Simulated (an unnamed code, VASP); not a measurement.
**Sb in VASP and in the unnamed code**

```
CELL_PARAMETERS angstrom
-1.54767 1.54767 2.94515
1.54767 -1.54767 2.94515
1.54767 1.54767 -2.94515
ATOMIC_POSITIONS crystal
Sb 0.00000 0.00000 0.00000
```

Alike in both runs: functional r2SCAN; k mesh 26 × 26 × 26; occupations gaussian, width 0.1 eV; no spin polarisation.

The unnamed code relaxed the structure, and its values are those at the end. VASP's run is a single point on that final structure, the one shown.

|  | VASP | unnamed code |
| --- | --- | --- |
| version | VASP 6.6.1 | unnamed code |
| potentials or method | VASP PAW PBE potentials, release 64 (Sb) | scalar-relativistic, plane waves, PAW |
| plane-wave cutoff (eV) | 520 | 500 |
| valence electrons in the cell | 5 | 15 |

|  | VASP | unnamed code | unnamed code less VASP |
| --- | --- | --- | --- |
| gap on the k mesh at the Fermi level (eV) | none | none | - |
| pressure (GPa) | 0.0 | 0.0 | +0.03 |

VASP's potentials were made for PBE, not for r2SCAN. A gap of «none» marks a metal or a gap that the smearing closes. With one functional, cell and mesh, what is left measures potentials, basis and numerics. VASP's potentials hold 5 valence electrons a cell and the unnamed code's 15, so a difference there can come from the potentials and not from the codes.

Spin-orbit coupling is off throughout.
